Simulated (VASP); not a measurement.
# Si3N4 (Fd-3m) in VASP: single point with HSE06

Aim: the single point of Si3N4 with HSE06.

All numbers are computed with VASP 6.6.1; they aren't measurements. Logs are shortened: lines on timing, memory, paths and dates and some standing lists are left out, and cuts for length are marked.

## 1. The cell of the first run

It takes space group Fd-3m (No. 227, cubic). The conventional cell has a = 7.676 Å, b = 7.676 Å, c = 7.676 Å, α = 90.00°, β = 90.00°, γ = 90.00°. Within 2.5 Å of Si (site symmetry -3m) lie 6 N at 1.86 Å. Si (site symmetry -43m) has 4 N at 1.76 Å within 2.3 Å. N (site symmetry 3m) has 4 Si at 1.76 to 1.86 Å within 2.3 Å.

## 2. Single point, HSE06

The input, POSCAR:

```
Si3N4
1.0
    0.0000000000      3.8382500000      3.8382500000
    3.8382500000      0.0000000000      3.8382500000
    3.8382500000      3.8382500000      0.0000000000
Si N
6 8
Direct
    0.6250000000      0.6250000000      0.6250000000
    0.1250000000      0.6250000000      0.6250000000
    0.6250000000      0.6250000000      0.1250000000
    0.6250000000      0.1250000000      0.6250000000
    0.0000000000      0.0000000000      0.0000000000
    0.2500000000      0.2500000000      0.2500000000
    0.3824000000      0.3824000000      0.3824000000
    0.3972000000      0.8676000000      0.8676000000
    0.3824000000      0.3824000000      0.8528000000
    0.8676000000      0.3972000000      0.8676000000
    0.8528000000      0.3824000000      0.3824000000
    0.8676000000      0.8676000000      0.8676000000
    0.3824000000      0.8528000000      0.3824000000
    0.8676000000      0.8676000000      0.3972000000
```

The input, INCAR.step1:

```
ALGO = Normal
EDIFF = 1E-5
ENCUT = 520
GGA = PE
ISIF = 2
ISMEAR = 0
LASPH = True
LCHARG = False
LREAL = False
LWAVE = True
NBANDS = 45
NELM = 60
PREC = Accurate
SIGMA = 0.01
```

The input, INCAR.step2:

```
ALGO = Normal
EDIFF = 1E-6
ENCUT = 520
GGA = PE
HFSCREEN = 0.2079
ISIF = 2
ISMEAR = 0
ISTART = 1
LASPH = True
LCHARG = False
LHFCALC = True
LREAL = False
LWAVE = False
NBANDS = 45
NELM = 60
PREC = Accurate
PRECFOCK = Fast
SIGMA = 0.01
```

The input, KPOINTS:

```
k-points
0
Gamma
  3 3 3
```

Potentials or basis: VASP PAW PBE potentials, release 64 (Si, N).

The run is started by

```sh
cat potpaw_PBE.64/Si/POTCAR potpaw_PBE.64/N/POTCAR > POTCAR
cp INCAR.step1 INCAR
mpirun -np 1 vasp_std > vasp.out
cp INCAR.step2 INCAR
mpirun -np 1 vasp_std > vasp.out
```

OUTCAR:

```text
EDIFF = 1E-6
   ENCUT = 520
   GGA = PE
   HFSCREEN = 0.2079
   ISIF = 2
   ISMEAR = 0
   ISTART = 1
   LASPH = True
   LHFCALC = True
   LREAL = False
   NELM = 60
   PREC = Accurate
   PRECFOCK = Fast

 ion  position               nearest neighbor table
   1  0.625  0.625  0.625-   8 1.86  10 1.86  11 1.86  13 1.86   9 1.86  14 1.86   2 2.71   3 2.71
                             4 2.71   3 2.71   4 2.71   2 2.71
   2  0.125  0.625  0.625-   9 1.86  14 1.86  13 1.86  10 1.86   7 1.86  12 1.86   1 2.71   3 2.71
                             4 2.71   1 2.71   3 2.71   4 2.71
   3  0.625  0.625  0.125-   8 1.86  10 1.86  11 1.86  13 1.86  12 1.86   7 1.86   1 2.71   1 2.71
                             2 2.71   4 2.71   4 2.71   2 2.71
   4  0.625  0.125  0.625-   9 1.86  14 1.86  11 1.86   8 1.86  12 1.86   7 1.86   1 2.71   3 2.71
                             1 2.71   2 2.71   3 2.71   2 2.71
   5  0.000  0.000  0.000-  12 1.76  10 1.76   8 1.76  14 1.76
   6  0.250  0.250  0.250-   7 1.76   9 1.76  11 1.76  13 1.76
   7  0.382  0.382  0.382-   6 1.76   4 1.86   2 1.86   3 1.86
   8  0.397  0.868  0.868-   5 1.76   3 1.86   4 1.86   1 1.86
   9  0.382  0.382  0.853-   6 1.76   4 1.86   2 1.86   1 1.86
  10  0.868  0.397  0.868-   5 1.76   3 1.86   2 1.86   1 1.86
  11  0.853  0.382  0.382-   6 1.76   3 1.86   4 1.86   1 1.86
  12  0.868  0.868  0.868-   5 1.76   4 1.86   2 1.86   3 1.86
  13  0.382  0.853  0.382-   6 1.76   3 1.86   2 1.86   1 1.86
  14  0.868  0.868  0.397-   5 1.76   4 1.86   2 1.86   1 1.86

  LATTYP: Found a face centered cubic cell.
 ALAT       =     7.6765000000

  Lattice vectors:

 A1 = (   0.0000000000,   3.8382500000,   3.8382500000)
 A2 = (   3.8382500000,   0.0000000000,   3.8382500000)
 A3 = (   3.8382500000,   3.8382500000,   0.0000000000)

Analysis of symmetry for initial positions (statically):
=====================================================================
 Subroutine PRICEL returns:
 Original cell was already a primitive cell.

 Routine SETGRP: Setting up the symmetry group for a
 face centered cubic supercell.

 Subroutine GETGRP returns: Found 48 space group operations
 (whereof 24 operations were pure point group operations)
 out of a pool of 48 trial point group operations.

The static configuration has the point symmetry T_d .
 The point group associated with its full space group is O_h .

Analysis of symmetry for dynamics (positions and initial velocities):
=====================================================================
 Subroutine PRICEL returns:
 Original cell was already a primitive cell.

 Routine SETGRP: Setting up the symmetry group for a
 face centered cubic supercell.

 Subroutine GETGRP returns: Found 48 space group operations
 (whereof 24 operations were pure point group operations)
 out of a pool of 48 trial point group operations.

The dynamic configuration has the point symmetry T_d .
 The point group associated with its full space group is O_h .

 Subroutine INISYM returns: Found 48 space group operations
 (whereof 24 operations are pure point group operations),
 and found     1 'primitive' translations

----------------------------------------------------------------------------------------

                                     Primitive cell

  volume of cell :     113.0914

  direct lattice vectors                    reciprocal lattice vectors
     0.000000000  3.838250000  3.838250000    -0.130267700  0.130267700  0.130267700
     3.838250000  0.000000000  3.838250000     0.130267700 -0.130267700  0.130267700
     3.838250000  3.838250000  0.000000000     0.130267700  0.130267700 -0.130267700

  length of vectors
     5.428105206  5.428105206  5.428105206     0.225630275  0.225630275  0.225630275

  position of ions in fractional coordinates (direct lattice)
     0.625000000  0.625000000  0.625000000
     0.125000000  0.625000000  0.625000000
     0.625000000  0.625000000  0.125000000
     0.625000000  0.125000000  0.625000000
     0.000000000  0.000000000  0.000000000
     0.250000000  0.250000000  0.250000000
     0.382400000  0.382400000  0.382400000
     0.397200000  0.867600000  0.867600000
     0.382400000  0.382400000  0.852800000
     0.867600000  0.397200000  0.867600000
     0.852800000  0.382400000  0.382400000
     0.867600000  0.867600000  0.867600000
     0.382400000  0.852800000  0.382400000
     0.867600000  0.867600000  0.397200000

  ion indices of the primitive-cell ions
   primitive index   ion index
                 1           1
                 2           2
                 3           3
                 4           4
                 5           5
                 6           6
                 7           7
                 8           8
                 9           9
                10          10
                11          11
                12          12
                13          13
                14          14

----------------------------------------------------------------------------------------

 KPOINTS: k-points

Automatic generation of k-mesh.
 Grid dimensions read from file:
 generate k-points for:    3    3    3

 Generating k-lattice:

  Cartesian coordinates                     Fractional coordinates (reciprocal lattice)
    -0.043422567  0.043422567  0.043422567     0.333333333  0.000000000  0.000000000
     0.043422567 -0.043422567  0.043422567     0.000000000  0.333333333  0.000000000
     0.043422567  0.043422567 -0.043422567     0.000000000  0.000000000  0.333333333

  Length of vectors
     0.075210092  0.075210092  0.075210092

  Shift w.r.t. Gamma in fractional coordinates (k-lattice)
     0.000000000  0.000000000  0.000000000

 Subroutine IBZKPT returns following result:
 ===========================================

 Found      4 irreducible k-points:

 Following reciprocal coordinates:
            Coordinates               Weight
  0.000000  0.000000  0.000000      1.000000
  0.333333  0.000000  0.000000      8.000000
  0.333333  0.333333  0.000000      6.000000
 -0.333333  0.333333  0.000000     12.000000
   k-points           NKPTS =      4   k-points in BZ     NKDIM =     27   number of bands    NBANDS=     45
   number of dos      NEDOS =    301   number of ions     NIONS =     14
   total plane-waves  NPLWV =  64000
   dimension x,y,z NGX =    40 NGY =   40 NGZ =   40
   dimension x,y,z NGXF=    80 NGYF=   80 NGZF=   80
   ions per type =               6   8
   NGX,Y,Z   is equivalent  to a cutoff of  12.25, 12.25, 12.25 a.u.
   NGXF,Y,Z  is equivalent  to a cutoff of  24.50, 24.50, 24.50 a.u.
 SYSTEM =  unknown system
   PREC   = accura    normal or accurate (medium, high low for compatibility)
   ISTART =      1    job   : 0-new  1-cont  2-samecut
   ICHARG =      0    charge: 1-file 2-atom 10-const
   ISPIN  =      1    spin polarized calculation?
   LNONCOLLINEAR =      F non collinear calculations
   LSORBIT =      F    spin-orbit coupling
   LASPH  =      T    aspherical Exc in radial PAW
   ENCUT  =  520.0 eV  38.22 Ry    6.18 a.u.  10.09 10.09 10.09*2*pi/ulx,y,z
   NELM   =     60;   NELMIN=  2; NELMDL=  0     # of ELM steps
   EDIFF  = 0.1E-05   stopping-criterion for ELM
   LREAL  =      F    real-space projection
   EDIFFG = 0.1E-04   stopping-criterion for IOM
   NSW    =      0    number of steps for IOM
   IBRION =     -1    ionic relax: 0-MD 1-quasi-New 2-CG
   NFREE  =      0    steps in history (QN), initial steepest desc. (CG)
   ISIF   =      2    stress and relaxation
   ISYM   =      3    0-nonsym 1-usesym 2-fastsym
   POTIM  = 0.5000    time-step for ionic-motion
   TEBEG  =    0.0;   TEEND  =   0.0 temperature during run
   PSTRESS=    0.0 pullay stress
   NELECT =      64.0000    total number of electrons
   NUPDOWN=      -1.0000    fix difference up-down
   EMIN   =  10.00;   EMAX   =-10.00  energy-range for DOS
   EFERMI =   0.00;   METHOD = LEGACY
   ISMEAR =     0;   SIGMA  =   0.01  broadening in eV -4-tet -1-fermi 0-gaus
   EFERMI_NEDOS =   21; number of points for ismear=-14 and -15
   IALGO  =     38    algorithm
   IMIX   =      1    mixing-type and parameters
     AMIX     =   0.40;   BMIX     =  1.00
     AMIX_MAG =   1.60;   BMIX_MAG =  1.00
  volume/ion in A,a.u.               =       8.08        54.51
  Fermi-wavevector in a.u.,A,eV,Ry     =   1.354123  2.558922 24.948324  1.833650
  Thomas-Fermi vector in A             =   2.481321
   LORBIT       =      0    0 simple, 1 ext, 2 COOP (PROOUT), +10 PAW based schemes
   GGA     = PE    functional components
   LHFCALC =     T    Hartree Fock is set to
   PRECFOCK=fast      Normal, Fast or Accurate (Low or Medium for compatibility)
   ENCUT4O =  -1.0   cutoff for four orbital integrals eV
   NKREDX  =     1    reduce k-point grid by
   NKREDY  =     1    reduce k-point grid by
   NKREDZ  =     1    reduce k-point grid by
   AEXX    =    0.2500 exact exchange contribution
   HFSCREEN=    0.2079 screening length (either q_TF or 0.3 A-1)
   HFSCREENC=   0.2079 screening length for correlation (either q_TF or 0.3 A-1)
   ENCUTFOCK=  -1.0 apply spherical cutoff to Coloumb kernel
   IVDW    =     0    specifies the selected vdW correction
   LEPSILON=     F    determine dielectric tensor
   LRPA    =     F    only Hartree local field effects (RPA)
 non-spin polarized calculation
 Gauss-broadening in eV      SIGMA  =   0.01
  energy-cutoff  :      520.00
  volume of cell :      113.09
 maximum number of plane-waves:      3071
  NGX = 24; NGY = 24; NGZ = 24

 number of electron      64.0000009 magnetization

 Free energy of the ion-electron system (eV)
  ---------------------------------------------------
  ext. energy  EPLUGINS =         0.00000000
  ---------------------------------------------------
  free energy    TOTEN  =      -134.83610882 eV

  energy without entropy =     -134.83610882  energy(sigma->0) =     -134.83610882

 E-fermi :   8.7941     XC(G=0): -10.1771

 val. band max:        8.7366697306   @ k =   0.0000   0.0000   0.0000
 cond. band min:      13.6090614371   @ k =   0.0000   0.0000   0.0000
 fundamental gap:      4.8723917065
 Fermi energy:         8.7940862148

 k-point     1 :       0.0000    0.0000    0.0000
  band No.  band energies     occupation
      1     -12.1582      2.00000
      2      -8.4952      2.00000
      3      -7.4911      2.00000
      4      -7.4911      2.00000
      5      -7.4911      2.00000
      6      -6.3797      2.00000
[... 36 lines left out ...]
     43      18.4457      0.00000
     44      20.3389      0.00000

 k-point     2 :       0.3333    0.0000    0.0000
  band No.  band energies     occupation
      1     -11.5270      2.00000
      2      -9.5139      2.00000
      3      -8.0247      2.00000
      4      -7.3557      2.00000
      5      -7.3557      2.00000
      6      -6.8096      2.00000
[... 36 lines left out ...]
     43      19.9568      0.00000
     44      20.0139      0.00000

 k-point     3 :       0.3333    0.3333    0.0000
  band No.  band energies     occupation
      1     -11.3003      2.00000
      2      -9.2891      2.00000
      3      -8.0626      2.00000
      4      -7.9043      2.00000
      5      -7.9043      2.00000
      6      -7.8755      2.00000
[... 36 lines left out ...]
     43      20.0973      0.00000
     44      20.7219      0.00000

 k-point     4 :      -0.3333    0.3333    0.0000
  band No.  band energies     occupation
      1     -10.6607      2.00000
      2      -9.9374      2.00000
      3      -9.1802      2.00000
      4      -7.8540      2.00000
      5      -7.6897      2.00000
      6      -6.6143      2.00000
[... 36 lines left out ...]
     43      20.8788      0.00000
     44      20.9337      0.00000
 [bands above 44 left out]

------------------------ aborting loop because EDIFF is reached ----------------------------------------

  FORCE on cell =-STRESS in cart. coord.  units (eV):
  Direction    XX          YY          ZZ          XY          YZ          ZX
  --------------------------------------------------------------------------------------
  -------------------------------------------------------------------------------------
  Total        2.9312610      2.9312610      2.9312610      0.0000000      0.0000000     -0.0000000
  in kB       41.5274532     41.5274532     41.5274532      0.0000000      0.0000000     -0.0000000
  external PRESSURE =      41.5274532 kB  Pullay stress =       0.0000000 kB

 VOLUME and BASIS-vectors are now :
 -----------------------------------------------------------------------------
  energy-cutoff  :      520.00
  volume of cell :      113.09
      direct lattice vectors                 reciprocal lattice vectors
     0.000000000  3.838250000  3.838250000    -0.130267700  0.130267700  0.130267700
     3.838250000  0.000000000  3.838250000     0.130267700 -0.130267700  0.130267700
     3.838250000  3.838250000  0.000000000     0.130267700  0.130267700 -0.130267700

 POSITION                                       TOTAL-FORCE (eV/Angst)
 -----------------------------------------------------------------------------------
      4.79781      4.79781      4.79781        -0.000000     -0.000000     -0.000000
      4.79781      2.87869      2.87869        -0.000000     -0.000000     -0.000000
      2.87869      2.87869      4.79781        -0.000000     -0.000000     -0.000000
      2.87869      4.79781      2.87869        -0.000000     -0.000000     -0.000000
      0.00000      0.00000      0.00000        -0.000000     -0.000000     -0.000000
      1.91912      1.91912      1.91912        -0.000000     -0.000000     -0.000000
      2.93549      2.93549      2.93549        -0.008405     -0.008405     -0.008405
      6.66013      4.85462      4.85462         0.008405     -0.008405     -0.008405
      4.74101      4.74101      2.93549         0.008405      0.008405     -0.008405
      4.85462      6.66013      4.85462        -0.008405      0.008405     -0.008405
      2.93549      4.74101      4.74101        -0.008405      0.008405      0.008405
      6.66013      6.66013      6.66013         0.008405      0.008405      0.008405
      4.74101      2.93549      4.74101         0.008405     -0.008405      0.008405
      4.85462      4.85462      6.66013        -0.008405     -0.008405      0.008405
 -----------------------------------------------------------------------------------
    total drift:                                0.000005      0.000012     -0.000006

  FREE ENERGIE OF THE ION-ELECTRON SYSTEM (eV)
  ---------------------------------------------------
  free  energy   TOTEN  =      -134.8361088187 eV

  energy  without entropy=     -134.8361088187  energy(sigma->0) =     -134.83610882
```

Wall time 20 min (1 thread of Intel Xeon 8481C, shared host); peak memory 0.37 GiB.

What came out:

| Item | Value |
| --- | --- |
| Free energy | -134.8361 eV |
| Pressure | 4.2 GPa |
| Largest force | 0.015 eV/Å |
| Band gap on the k mesh | 4.87 eV |

Forces on the atoms (eV/Å):
```
Si   0.000  0.000  0.000
Si   0.000  0.000  0.000
Si   0.000  0.000  0.000
Si   0.000  0.000  0.000
Si   0.000  0.000  0.000
Si   0.000  0.000  0.000
N   -0.008 -0.008 -0.008
N    0.008 -0.008 -0.008
N    0.008  0.008 -0.008
N   -0.008  0.008 -0.008
N   -0.008  0.008  0.008
N    0.008  0.008  0.008
N    0.008 -0.008  0.008
N   -0.008 -0.008  0.008
```

Levels at points of the mesh, in eV from the valence-band top:
| k point | band 29 | band 30 | band 31 | band 32 | band 33 | band 34 | band 35 | band 36 |
| --- | --- | --- | --- | --- | --- | --- | --- | --- |
| (0.00, 0.00, 0.00) | -0.19 | 0.00 | 0.00 | 0.00 | 4.87 | 4.87 | 4.87 | 6.65 |

Caveat: the k points lie up to 0.47 Å⁻¹ apart; the PAW data sets were made with another functional, which shifts forces and pressure a little.
